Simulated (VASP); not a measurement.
# TaIr2PtAu3 (P4mm) in VASP: a series of runs

TaIr2PtAu3 is run at these levels: PBE; tasks: single point.

Everything below comes from runs of VASP 6.6.1. Logs are shortened: lines on timing, memory, paths and dates and some standing lists are left out, and cuts for length are marked.

## 1. The cell of the first run

Symmetry: P4mm, No. 99, tetragonal system. The conventional cell has a = 3.915 Å, b = 3.915 Å, c = 8.216 Å, α = 90.00°, β = 90.00°, γ = 90.00°. Within 3.4 Å of Ta (site symmetry 4mm) lie 4 Ir at 2.55 Å and 4 Au at 2.90 Å. Within 3.4 Å of Ir (site symmetry 2mm) lie 2 Ta at 2.55 Å and 4 Ir at 2.77 Å and 2 Pt at 2.79 Å and 2 Au at 2.97 Å. Within 3.7 Å of Pt (site symmetry 4mm) lie 8 Au at 2.78 to 3.14 Å and 4 Ir at 2.79 Å. Within 3.7 Å of Au (site symmetry 4mm) lie 4 Pt at 2.78 Å and 4 Au at 2.95 Å and 4 Ir at 2.97 Å. Au (site symmetry 2mm) has 6 Au at 2.77 to 2.95 Å and 2 Ta at 2.90 Å and 2 Pt at 3.14 Å within 3.6 Å.

The cell was generated, and may not be a known phase.

## 2. Single point, PBE

Contents of INCAR:

```
SYSTEM = TaIr2PtAu3
ALGO = Normal ; EDIFF = 1E-6
ENCUT = 500 ; GGA = PE
GGA_COMPAT = .FALSE. ; ISIF = 2
ISMEAR = 0 ; LASPH = .TRUE.
LCHARG = .FALSE. ; LREAL = .FALSE.
LWAVE = .FALSE. ; NBANDS = 45
NELM = 120 ; PREC = Accurate
SIGMA = 0.1
```

Contents of KPOINTS:

```
k-points
0
G
  4 4 2
  0 0 0
```

Contents of POSCAR:

```
TaIr2PtAu3
1.0
    3.9151836247      0.0000000000      0.0000000000
    0.0000000000      3.9151836247      0.0000000000
    0.0000000000      0.0000000000      8.2160806827
Ta Ir Pt Au
1 2 1 3
Direct
    0.0000000000      0.0000000000      0.9276661537
    0.5000000000      0.0000000000      0.1266938688
    0.0000000000      0.5000000000      0.1266938688
    0.5000000000      0.5000000000      0.3686789119
    0.0000000000      0.0000000000      0.3992762093
    0.5000000000      0.0000000000      0.6673838238
    0.0000000000      0.5000000000      0.6673838238
```

Potentials or basis: VASP PAW PBE potentials, release 64 (Ta_pv, Ir, Pt, Au).

Command:

```console
cat potpaw_PBE.64/Ta_pv/POTCAR potpaw_PBE.64/Ir/POTCAR potpaw_PBE.64/Pt/POTCAR potpaw_PBE.64/Au/POTCAR > POTCAR
mpirun -np 1 vasp_std > vasp.out
```

OUTCAR:

```text
SYSTEM = TaIr2PtAu3
   EDIFF = 1E-6
   ENCUT = 500
   GGA = PE
   ISIF = 2
   ISMEAR = 0
   LASPH = .TRUE.
   LREAL = .FALSE.
   NELM = 120
   PREC = Accurate

 ion  position               nearest neighbor table
   1  0.000  0.000  0.928-   2 2.55   3 2.55   3 2.55   2 2.55   6 2.90   7 2.90   7 2.90   6 2.90

   2  0.500  0.000  0.127-   1 2.55   1 2.55   3 2.77   3 2.77   3 2.77   3 2.77   4 2.79   4 2.79
                             5 2.97   5 2.97
   3  0.000  0.500  0.127-   1 2.55   1 2.55   2 2.77   2 2.77   2 2.77   2 2.77   4 2.79   4 2.79
                             5 2.97   5 2.97
   4  0.500  0.500  0.369-   5 2.78   5 2.78   5 2.78   5 2.78   3 2.79   3 2.79   2 2.79   2 2.79
                             6 3.14   7 3.14   7 3.14   6 3.14
   5  0.000  0.000  0.399-   4 2.78   4 2.78   4 2.78   4 2.78   7 2.95   7 2.95   6 2.95   6 2.95
                             2 2.97   3 2.97   3 2.97   2 2.97
   6  0.500  0.000  0.667-   7 2.77   7 2.77   7 2.77   7 2.77   1 2.90   1 2.90   5 2.95   5 2.95
                             4 3.14   4 3.14
   7  0.000  0.500  0.667-   6 2.77   6 2.77   6 2.77   6 2.77   1 2.90   1 2.90   5 2.95   5 2.95
                             4 3.14   4 3.14

  LATTYP: Found a simple tetragonal cell.
 ALAT       =     3.9151836247
 C/A-ratio  =     2.0985173290

  Lattice vectors:

 A1 = (   3.9151836247,   0.0000000000,   0.0000000000)
 A2 = (   0.0000000000,   3.9151836247,   0.0000000000)
 A3 = (   0.0000000000,   0.0000000000,   8.2160806827)

Analysis of symmetry for initial positions (statically):
=====================================================================
 Subroutine PRICEL returns:
 Original cell was already a primitive cell.

 Routine SETGRP: Setting up the symmetry group for a
 simple tetragonal supercell.

 Subroutine GETGRP returns: Found  8 space group operations
 (whereof  8 operations were pure point group operations)
 out of a pool of 16 trial point group operations.

The static configuration has the point symmetry C_4v.

Analysis of symmetry for dynamics (positions and initial velocities):
=====================================================================
 Subroutine PRICEL returns:
 Original cell was already a primitive cell.

 Routine SETGRP: Setting up the symmetry group for a
 simple tetragonal supercell.

 Subroutine GETGRP returns: Found  8 space group operations
 (whereof  8 operations were pure point group operations)
 out of a pool of 16 trial point group operations.

The dynamic configuration has the point symmetry C_4v.

 Subroutine INISYM returns: Found  8 space group operations
[... 100 lines left out ...]
   ISIF   =      2    stress and relaxation
   ISYM   =      2    0-nonsym 1-usesym 2-fastsym
   POTIM  = 0.5000    time-step for ionic-motion
   TEBEG  =    0.0;   TEEND  =   0.0 temperature during run
   PSTRESS=    0.0 pullay stress
   NELECT =      72.0000    total number of electrons
   NUPDOWN=      -1.0000    fix difference up-down
   EMIN   =  10.00;   EMAX   =-10.00  energy-range for DOS
   EFERMI =   0.00;   METHOD = LEGACY
   ISMEAR =     0;   SIGMA  =   0.10  broadening in eV -4-tet -1-fermi 0-gaus
   EFERMI_NEDOS =   21; number of points for ismear=-14 and -15
   IALGO  =     38    algorithm
   IMIX   =      4    mixing-type and parameters
     AMIX     =   0.40;   BMIX     =  1.00
     AMIX_MAG =   1.60;   BMIX_MAG =  1.00
  volume/ion in A,a.u.               =      17.99       121.41
  Fermi-wavevector in a.u.,A,eV,Ry     =   1.358718  2.567605 25.117915  1.846115
  Thomas-Fermi vector in A             =   2.485527
   LORBIT       =      0    0 simple, 1 ext, 2 COOP (PROOUT), +10 PAW based schemes
   GGA     = PE    functional components
   LHFCALC =     F    Hartree Fock is set to
   AEXX    =    0.0000 exact exchange contribution
   IVDW    =     0    specifies the selected vdW correction
   LEPSILON=     F    determine dielectric tensor
   LRPA    =     F    only Hartree local field effects (RPA)
 non-spin polarized calculation
 Gauss-broadening in eV      SIGMA  =   0.10
  energy-cutoff  :      500.00
  volume of cell :      125.94
 maximum number of plane-waves:      3228
 NGX is ok and might be reduce to    30

 number of electron      71.9999993 magnetization

 Free energy of the ion-electron system (eV)
  ---------------------------------------------------
  ext. energy  EPLUGINS =         0.00000000
  ---------------------------------------------------
  free energy    TOTEN  =       -45.07967641 eV

  energy without entropy =      -45.06098722  energy(sigma->0) =      -45.07033182

 E-fermi :   7.8065     XC(G=0): -12.3610

 val. band max:        7.7208037585   @ k =   0.0000   0.0000   0.0000
 cond. band min:       7.8488419483   @ k =   0.5000   0.2500   0.0000
 fundamental gap:      0.1280381898
 Fermi energy:         7.8065396125

 k-point     1 :       0.0000    0.0000    0.0000
  band No.  band energies     occupation
      1     -27.2565      2.00000
      2     -27.1950      2.00000
      3     -27.1950      2.00000
      4      -1.4858      2.00000
      5       0.3375      2.00000
      6       0.8202      2.00000
[... 565 lines left out ...]
     44      10.8145      0.00000
     45      11.2274      0.00000

------------------------ aborting loop because EDIFF is reached ----------------------------------------

  FORCE on cell =-STRESS in cart. coord.  units (eV):
  Direction    XX          YY          ZZ          XY          YZ          ZX
  --------------------------------------------------------------------------------------
  -------------------------------------------------------------------------------------
  Total       -0.0559433     -0.0559433     -0.0535524      0.0000000      0.0000000     -0.0000000
  in kB       -0.7116879     -0.7116879     -0.6812722      0.0000000      0.0000000     -0.0000000
  external PRESSURE =      -0.7015494 kB  Pullay stress =       0.0000000 kB

 VOLUME and BASIS-vectors are now :
 -----------------------------------------------------------------------------
  energy-cutoff  :      500.00
  volume of cell :      125.94
      direct lattice vectors                 reciprocal lattice vectors
     3.915183625  0.000000000  0.000000000     0.255415862  0.000000000  0.000000000
     0.000000000  3.915183625  0.000000000     0.000000000  0.255415862  0.000000000
     0.000000000  0.000000000  8.216080683     0.000000000  0.000000000  0.121712534

 POSITION                                       TOTAL-FORCE (eV/Angst)
 -----------------------------------------------------------------------------------
      0.00000      0.00000      7.62178        -0.000000      0.000000     -0.045166
      1.95759      0.00000      1.04093         0.000000      0.000000      0.051735
      0.00000      1.95759      1.04093         0.000000      0.000000      0.051735
      1.95759      1.95759      3.02910         0.000000     -0.000000      0.000877
      0.00000      0.00000      3.28049         0.000000      0.000000     -0.013458
      1.95759      0.00000      5.48328         0.000000      0.000000     -0.022861
      0.00000      1.95759      5.48328         0.000000      0.000000     -0.022861
 -----------------------------------------------------------------------------------
    total drift:                                0.000000     -0.000000      0.000611

  FREE ENERGIE OF THE ION-ELECTRON SYSTEM (eV)
  ---------------------------------------------------
  free  energy   TOTEN  =       -45.0796764148 eV

  energy  without entropy=      -45.0609872164  energy(sigma->0) =      -45.07033182
```

OSZICAR:

```text
N       E                     dE             d eps       ncg     rms          rms(c)
DAV:   1     0.605242228922E+03    0.60524E+03   -0.33885E+04  1080   0.153E+03
DAV:   2    -0.921740758728E+01   -0.61446E+03   -0.58861E+03  1080   0.403E+02
DAV:   3    -0.470536638825E+02   -0.37836E+02   -0.35205E+02  1336   0.985E+01
DAV:   4    -0.485618230015E+02   -0.15082E+01   -0.14905E+01  1244   0.201E+01
DAV:   5    -0.486077678536E+02   -0.45945E-01   -0.45893E-01  1367   0.332E+00    0.262E+01
DAV:   6    -0.461049394918E+02    0.25028E+01   -0.15022E+01  1440   0.320E+01    0.180E+01
DAV:   7    -0.458616302624E+02    0.24331E+00   -0.10935E+01  1519   0.262E+01    0.930E+00
DAV:   8    -0.453676229519E+02    0.49401E+00   -0.49091E+00  1684   0.202E+01    0.484E+00
DAV:   9    -0.450950640868E+02    0.27256E+00   -0.10782E+00  1572   0.667E+00    0.206E+00
DAV:  10    -0.450870582232E+02    0.80059E-02   -0.15740E-01  1239   0.254E+00    0.116E+00
DAV:  11    -0.450799773347E+02    0.70809E-02   -0.27107E-02  1252   0.133E+00    0.378E-01
DAV:  12    -0.450798391527E+02    0.13818E-03   -0.52351E-03  1366   0.485E-01    0.149E-01
DAV:  13    -0.450796769079E+02    0.16224E-03   -0.84050E-04  1199   0.229E-01    0.600E-02
DAV:  14    -0.450796756028E+02    0.13051E-05   -0.10759E-04  1284   0.646E-02    0.256E-02
DAV:  15    -0.450796764148E+02   -0.81201E-06   -0.68014E-06  1196   0.175E-02
   1 F= -.45079676E+02 E0= -.45070332E+02  d E =-.186892E-01
```

Run time: 95 s. Hardware: 1 thread of Intel Xeon (Emerald Rapids), shared host; peak memory 0.26 GiB.

Results:

- Free energy: -45.0797 eV
- Pressure: -0.1 GPa
- Largest force: 0.052 eV/Å
- Band gap on the k mesh: zero (bands 36 and 37 overlap by 1.65 eV)

Forces on the atoms (eV/Å):
```
Ta   0.000  0.000 -0.045
Ir   0.000  0.000  0.052
Ir   0.000  0.000  0.052
Pt   0.000  0.000  0.001
Au   0.000  0.000 -0.013
Au   0.000  0.000 -0.023
Au   0.000  0.000 -0.023
```

Caveat: the k points lie up to 0.40 Å⁻¹ apart, too coarse for converged energies and pressures of a metal; spin-orbit coupling is left out, which moves the levels of the heavy elements.

## 3. Single point, PBE

This run uses another cell than the first one, of 18.09 Å³/atom.

Contents of INCAR:

```
SYSTEM = TaIr2PtAu3
PREC = Accurate
ENCUT = 500
EDIFF = 1E-6
ISMEAR = 0
SIGMA = 0.1
LREAL = .FALSE.
LASPH = .TRUE.
NELM = 120
ALGO = Normal
ISIF = 2
LWAVE = .FALSE.
LCHARG = .FALSE.
GGA = PE
NBANDS = 45
GGA_COMPAT = .FALSE.
```

Contents of KPOINTS:

```
Automatic mesh
0
G
  4 4 2
  0 0 0
```

Contents of POSCAR:

```
TaIr2PtAu3
1.0
    3.9201505292      0.0000000000      0.0000000000
    0.0000000000      3.9201505292      0.0000000000
    0.0000000000      0.0000000000      8.2406768308
Ta Ir Pt Au
1 2 1 3
Direct
    0.0000000000      0.0000000000      0.9303753808
    0.5000000000      0.0000000000      0.1269118913
    0.0000000000      0.5000000000      0.1269118913
    0.5000000000      0.5000000000      0.3707514960
    0.0000000000      0.0000000000      0.3963361650
    0.5000000000      0.0000000000      0.6662449178
    0.0000000000      0.5000000000      0.6662449178
```

Potentials or basis: VASP PAW PBE potentials, release 64 (Ta_pv, Ir, Pt, Au).

Command:

```console
cat potpaw_PBE.64/Ta_pv/POTCAR potpaw_PBE.64/Ir/POTCAR potpaw_PBE.64/Pt/POTCAR potpaw_PBE.64/Au/POTCAR > POTCAR
mpirun -np 1 vasp_std > vasp.out
```

It took 54 s on 1 thread of Intel Xeon 8481C, shared host; peak memory 0.26 GiB.

It converged, with:

```
Free energy            : -45.0717 eV
Pressure               : -0.7 GPa
Largest force          : 0.429 eV/Å
Band gap on the k mesh : zero (bands 36 and 37 overlap by 1.63 eV)
```

Forces on the atoms (eV/Å):
```
Ta   0.000  0.000 -0.429
Ir   0.000  0.000  0.148
Ir   0.000  0.000  0.148
Pt   0.000  0.000 -0.059
Au   0.000  0.000  0.100
Au   0.000  0.000  0.046
Au   0.000  0.000  0.046
```

Levels at points of the mesh, in eV from the Fermi level:
```tsv
k point	band 33	band 34	band 35	band 36	band 37	band 38	band 39	band 40
(0.00, 0.00, 0.00)	-0.31	-0.05	0.23	1.14	1.79	1.90	1.91	2.09
(0.50, 0.00, 0.00)	-1.68	-1.58	-1.26	-0.79	-0.38	-0.13	1.04	2.11
(0.50, 0.50, 0.00)	-0.32	0.06	0.09	0.11	0.53	0.53	0.60	0.67
(0.00, 0.00, 0.50)	-0.46	-0.46	-0.05	0.23	0.96	0.96	1.79	1.80
(0.50, 0.00, 0.50)	-1.52	-1.39	-1.23	-0.88	-0.49	0.71	1.02	2.20
(0.50, 0.50, 0.50)	-1.29	-1.17	0.07	0.60	0.60	0.80	0.80	1.14
```

Caveat: the k points lie up to 0.40 Å⁻¹ apart, too coarse for converged energies and pressures of a metal; spin-orbit coupling is left out, which moves the levels of the heavy elements.

The gap in the log of VASP goes by the Fermi energy; the results here count the filled bands.